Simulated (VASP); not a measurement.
Co3Si2:

```
Co Si
1.0
     3.51555    0.00000    0.00000
    -1.75777    3.04455    0.00000
     0.00000    0.00000    5.46962
Co Si
3 2
Direct
  0.00000 0.00000 0.00000
  0.33333 0.66667 0.64500
  0.66667 0.33333 0.35500
  0.33333 0.66667 0.24500
  0.66667 0.33333 0.75500
```

- Program: VASP 6.6.1
- Task: relaxation of cell and atoms
- Functional: PBE
- Potentials or basis: VASP PAW PBE potentials, release 64 (Co, Si)
- Cutoff: 600 eV
- k mesh: 6 × 6 × 4
- Occupations: gaussian, width 0.1 eV
- Spin: no spin polarisation

At the start: pressure 12.6 GPa; volume 11.71 Å³/atom.

Question: How do energy, volume and symmetry change on relaxing?

Answer: Over 12 steps the energy falls by 274.0 meV/atom and the volume is 11.60 Å³/atom (-0.9 %); space group P-3m1 (No. 164, to 0.1 Å) before and after.

Step by step:
| step | energy change (eV) | largest force (eV/Å) | pressure (GPa) | volume (Å³) |
| --- | --- | --- | --- | --- |
| 1 | 0.0000 | 2.3655 | 12.61 | 58.54 |
| 2 | -0.4010 | 0.4676 | -15.06 | 66.62 |
| 3 | -0.4816 | 0.8911 | -8.40 | 64.00 |
| 4 | -0.9622 | 0.7359 | -5.36 | 61.15 |
| 5 | -1.3254 | 0.2557 | 7.01 | 56.19 |
| 6 | -1.3354 | 0.4798 | 3.32 | 57.24 |
| 7 | -1.3397 | 0.4028 | 4.74 | 56.81 |
| 8 | -1.3193 | 0.4669 | -2.68 | 58.91 |
| 9 | -1.3666 | 0.0625 | 1.15 | 57.71 |
| 10 | -1.3689 | 0.0543 | -0.70 | 58.23 |
| 11 | -1.3696 | 0.0475 | -0.10 | 58.06 |
| 12 | -1.3698 | 0.0184 | 0.09 | 58.00 |

Final structure:
```yaml
crystal:
  lattice:
    - [3.76684, 0.00000, 0.00000]
    - [-1.88342, 3.26218, 0.00000]
    - [0.00000, 0.00000, 4.72016]
  atoms:
    - { symbol: Co, position: [0.00000, 0.00000, 0.00000] }
    - { symbol: Co, position: [0.33333, 0.66667, 0.67058] }
    - { symbol: Co, position: [0.66667, 0.33333, 0.32942] }
    - { symbol: Si, position: [0.33333, 0.66667, 0.18807] }
    - { symbol: Si, position: [0.66667, 0.33333, 0.81193] }
```

Caveat: the run has no spin polarisation.

Run time: the PBE cell relaxation behind this (5 atoms in its input) needed 9.4 min of wall time on one MPI rank of Intel Xeon 8259CL. The command was `mpirun -np 1 vasp_std > vasp.out`. The host was shared with other jobs.
